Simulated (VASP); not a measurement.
# Cl in VASP: single point with PBE

Aim: the single point of Cl with PBE.

Everything below comes from runs of VASP 6.6.1. Logs are shortened: lines on timing, memory, paths and dates and some standing lists are left out, and cuts for length are marked.

### Step 1. The cell of the first run

The cell holds a disordered packing, 16 atoms: a = 8.434 Å, b = 8.434 Å, c = 8.434 Å, α = 90.00°, β = 90.00°, γ = 90.00°.

### Step 2. Single point, PBE

The input, INCAR:

```
ALGO = Normal
EDIFF = 1E-6
ENCUT = 400
GGA = PE
GGA_COMPAT = False
ISIF = 2
ISMEAR = -1
LASPH = True
LCHARG = False
LREAL = False
LWAVE = False
NBANDS = 70
NELM = 120
PREC = Accurate
SIGMA = 0.05
```

The input, KPOINTS:

```
k-points
0
Gamma
  1 1 1
```

The input, POSCAR:

```
Cl
1.0
    8.4343270000      0.0000000000      0.0000000000
    0.0000000000      8.4343270000      0.0000000000
    0.0000000000      0.0000000000      8.4343270000
Cl
16
Direct
    1.0965308791      0.1572976718      0.3109673125
    1.0653962077      0.1652769687      0.0688614515
    0.7611277106      0.1908036053      0.3390430558
    0.5287677369      0.1759595045      0.3125560581
    0.0848319018      0.4156822471      0.6962855483
    0.1103703947      0.1860966500      0.6361977666
    0.5109239895      0.7376285031      0.6769953311
    0.5103785993      0.7293883673      0.4282617926
    0.9242586871      0.7158721733      0.0634786866
    0.8498840512      0.5514370026      0.2228393564
    0.4793743472      0.3670239487      0.9415689005
    0.6166941358      0.1964353528      0.8503820163
    0.3109554562      0.9209863454      0.9929067251
    0.5098687779      0.7834887123      1.0208401927
    0.0958819832      0.8214763312      0.6367668695
   -0.1538711980      0.7944676558      0.6522512110
```

Potentials or basis: VASP PAW PBE potentials, release 64 (Cl).

Run with:

```sh
cat potpaw_PBE.64/Cl/POTCAR > POTCAR
mpirun -np 1 vasp_gam > vasp.out
```

OUTCAR:

```text
EDIFF = 1E-6
   ENCUT = 400
   GGA = PE
   ISIF = 2
   ISMEAR = -1
   LASPH = True
   LREAL = False
   NELM = 120
   PREC = Accurate

 ion  position               nearest neighbor table
   1  0.097  0.157  0.311-   2 2.06
   2  0.065  0.165  0.069-   1 2.06
   3  0.761  0.191  0.339-   4 1.98
   4  0.529  0.176  0.313-   3 1.98
   5  0.085  0.416  0.696-   6 2.01
   6  0.110  0.186  0.636-   5 2.01
[... 8 lines left out ...]
  15  0.096  0.821  0.637-  16 2.12
  16  0.846  0.794  0.652-  15 2.12

  LATTYP: Found a simple cubic cell.
 ALAT       =     8.4343270000

  Lattice vectors:

 A1 = (   8.4343270000,   0.0000000000,   0.0000000000)
 A2 = (   0.0000000000,   8.4343270000,   0.0000000000)
 A3 = (   0.0000000000,   0.0000000000,   8.4343270000)

Analysis of symmetry for initial positions (statically):
=====================================================================
 Subroutine PRICEL returns:
 Original cell was already a primitive cell.

 Routine SETGRP: Setting up the symmetry group for a
 simple cubic supercell.

 Subroutine GETGRP returns: Found  1 space group operations
 (whereof  1 operations were pure point group operations)
 out of a pool of 48 trial point group operations.

The static configuration has the point symmetry C_1 .

Analysis of symmetry for dynamics (positions and initial velocities):
=====================================================================
 Subroutine PRICEL returns:
 Original cell was already a primitive cell.

 Routine SETGRP: Setting up the symmetry group for a
 simple cubic supercell.

 Subroutine GETGRP returns: Found  1 space group operations
 (whereof  1 operations were pure point group operations)
 out of a pool of 48 trial point group operations.

The dynamic configuration has the point symmetry C_1 .

 Subroutine INISYM returns: Found  1 space group operations
 (whereof  1 operations are pure point group operations),
 and found     1 'primitive' translations

----------------------------------------------------------------------------------------

                                     Primitive cell

  volume of cell :     600.0001

  direct lattice vectors                    reciprocal lattice vectors
[... 93 lines left out ...]
   EDIFFG = 0.1E-04   stopping-criterion for IOM
   NSW    =      0    number of steps for IOM
   IBRION =     -1    ionic relax: 0-MD 1-quasi-New 2-CG
   NFREE  =      0    steps in history (QN), initial steepest desc. (CG)
   ISIF   =      2    stress and relaxation
   ISYM   =      2    0-nonsym 1-usesym 2-fastsym
   POTIM  = 0.5000    time-step for ionic-motion
   TEBEG  =    0.0;   TEEND  =   0.0 temperature during run
   PSTRESS=    0.0 pullay stress
   NELECT =     112.0000    total number of electrons
   NUPDOWN=      -1.0000    fix difference up-down
   EMIN   =  10.00;   EMAX   =-10.00  energy-range for DOS
   EFERMI =   0.00;   METHOD = LEGACY
   ISMEAR =    -1;   SIGMA  =   0.05  broadening in eV -4-tet -1-fermi 0-gaus
   EFERMI_NEDOS =   21; number of points for ismear=-14 and -15
   IALGO  =     38    algorithm
   IMIX   =      4    mixing-type and parameters
     AMIX     =   0.40;   BMIX     =  1.00
     AMIX_MAG =   1.60;   BMIX_MAG =  1.00
  volume/ion in A,a.u.               =      37.50       253.06
  Fermi-wavevector in a.u.,A,eV,Ry     =   0.935615  1.768056 11.910200  0.875375
  Thomas-Fermi vector in A             =   2.062540
   LORBIT       =      0    0 simple, 1 ext, 2 COOP (PROOUT), +10 PAW based schemes
   GGA     = PE    functional components
   LHFCALC =     F    Hartree Fock is set to
   AEXX    =    0.0000 exact exchange contribution
   IVDW    =     0    specifies the selected vdW correction
   LEPSILON=     F    determine dielectric tensor
   LRPA    =     F    only Hartree local field effects (RPA)
 non-spin polarized calculation
  energy-cutoff  :      400.00
  volume of cell :      600.00
 maximum number of plane-waves:      5510
 NGX is ok and might be reduce to    54

 number of electron     111.9999998 magnetization

 Free energy of the ion-electron system (eV)
  ---------------------------------------------------
  ext. energy  EPLUGINS =         0.00000000
  ---------------------------------------------------
  free energy    TOTEN  =       -29.86037615 eV

  energy without entropy =      -29.86037614  energy(sigma->0) =      -29.86037614

 E-fermi :  -0.8909     XC(G=0):  -6.5568

 val. band max:       -1.8868418686   @ k =   0.0000   0.0000   0.0000
 cond. band min:       0.1182253133   @ k =   0.0000   0.0000   0.0000
 fundamental gap:      2.0050671820
 Fermi energy:        -0.8909487405

 k-point     1 :       0.0000    0.0000    0.0000
  band No.  band energies     occupation
      1     -18.8841      2.00000
      2     -18.6121      2.00000
      3     -18.4968      2.00000
      4     -18.3944      2.00000
      5     -18.3090      2.00000
      6     -18.1963      2.00000
[... 60 lines left out ...]
     67       5.9445      0.00000
     68       6.0743      0.00000
 [bands above 68 left out]

------------------------ aborting loop because EDIFF is reached ----------------------------------------

  FORCE on cell =-STRESS in cart. coord.  units (eV):
  Direction    XX          YY          ZZ          XY          YZ          ZX
  --------------------------------------------------------------------------------------
  -------------------------------------------------------------------------------------
  Total       -2.4116125     -1.2877495     -4.1180177     -0.0793640      0.1706548      0.3988913
  in kB       -6.4397172     -3.4386713    -10.9963229     -0.2119252      0.4556988      1.0651576
  external PRESSURE =      -6.9582371 kB  Pullay stress =       0.0000000 kB

 VOLUME and BASIS-vectors are now :
 -----------------------------------------------------------------------------
  energy-cutoff  :      400.00
  volume of cell :      600.00
      direct lattice vectors                 reciprocal lattice vectors
     8.434327000  0.000000000  0.000000000     0.118563105  0.000000000  0.000000000
     0.000000000  8.434327000  0.000000000     0.000000000  0.118563105  0.000000000
     0.000000000  0.000000000  8.434327000     0.000000000  0.000000000  0.118563105

 POSITION                                       TOTAL-FORCE (eV/Angst)
 -----------------------------------------------------------------------------------
      0.81417      1.32670      2.62280         0.192688      0.329307     -0.248307
      0.55157      1.39400      0.58080         0.146370     -0.170328     -0.101287
      6.41960      1.60930      2.85960         0.731795     -0.041464      0.122052
      4.45980      1.48410      2.63620        -1.107189     -0.043496      0.040739
      0.71550      3.50600      5.87270         0.086319      0.487137     -0.334563
      0.93090      1.56960      5.36590        -0.120296     -0.518806      0.522024
[... 8 lines left out ...]
      0.80870      6.92860      5.37070        -0.734020     -0.347863      0.128984
      7.13653      6.70080      5.50130         0.744677      0.111921      0.049931
 -----------------------------------------------------------------------------------
    total drift:                                0.000361      0.000899     -0.000877

  FREE ENERGIE OF THE ION-ELECTRON SYSTEM (eV)
  ---------------------------------------------------
  free  energy   TOTEN  =       -29.8603761471 eV

  energy  without entropy=      -29.8603761370  energy(sigma->0) =      -29.86037614
```

OSZICAR:

```text
N       E                     dE             d eps       ncg     rms          rms(c)
DAV:   1     0.110604063033E+04    0.11060E+04   -0.46014E+04   140   0.115E+03
DAV:   2     0.106124610074E+03   -0.99992E+03   -0.97245E+03   202   0.257E+02
DAV:   3    -0.281174715428E+02   -0.13424E+03   -0.13236E+03   168   0.106E+02
DAV:   4    -0.318352431545E+02   -0.37178E+01   -0.36670E+01   152   0.215E+01
DAV:   5    -0.319371920803E+02   -0.10195E+00   -0.10173E+00   160   0.353E+00    0.302E+01
DAV:   6    -0.303979370153E+02    0.15393E+01   -0.11048E+00   152   0.416E+00    0.197E+01
DAV:   7    -0.299017118375E+02    0.49623E+00   -0.24891E+00   160   0.565E+00    0.188E+00
DAV:   8    -0.298654063137E+02    0.36306E-01   -0.29496E-01   152   0.213E+00    0.150E+00
DAV:   9    -0.298609955046E+02    0.44108E-02   -0.27402E-02   160   0.578E-01    0.433E-01
DAV:  10    -0.298606054798E+02    0.39002E-03   -0.32952E-03   160   0.204E-01    0.135E-01
DAV:  11    -0.298604858213E+02    0.11966E-03   -0.37431E-04   168   0.903E-02    0.952E-02
DAV:  12    -0.298603919684E+02    0.93853E-04   -0.30415E-04   176   0.960E-02    0.363E-02
DAV:  13    -0.298603885558E+02    0.34126E-05   -0.18139E-04   176   0.485E-02    0.382E-02
DAV:  14    -0.298603847449E+02    0.38109E-05   -0.11472E-05   152   0.123E-02    0.245E-02
DAV:  15    -0.298603778547E+02    0.68902E-05   -0.10185E-05   160   0.129E-02    0.117E-02
DAV:  16    -0.298603764647E+02    0.13900E-05   -0.48341E-06   160   0.968E-03    0.601E-03
DAV:  17    -0.298603761471E+02    0.31758E-06   -0.19149E-06   104   0.632E-03
   1 F= -.29860376E+02 E0= -.29860376E+02  d E =-.100697E-07
```

Run time: 82 s. Hardware: 1 thread of Intel Xeon 8481C, shared host; peak memory 0.39 GiB.

What came out:

```
Free energy   : -29.8604 eV
Pressure      : -0.7 GPa
Largest force : 1.109 eV/Å
```

Forces on the atoms (eV/Å):
```
Cl   0.193  0.329 -0.248
Cl   0.146 -0.170 -0.101
Cl   0.732 -0.041  0.122
Cl  -1.107 -0.043  0.041
Cl   0.086  0.487 -0.335
Cl  -0.120 -0.519  0.522
Cl   0.129  0.239 -0.711
Cl  -0.143  0.083  0.384
Cl  -0.186 -0.255  0.335
Cl   0.211  0.218 -0.339
Cl   0.107 -0.076 -0.126
Cl  -0.051  0.118  0.034
Cl   0.453 -0.217  0.411
Cl  -0.460  0.083 -0.168
Cl  -0.734 -0.348  0.129
Cl   0.745  0.112  0.050
```

Caveat: the k points lie up to 0.74 Å⁻¹ apart; the atoms stand as in a frame of molecular dynamics.
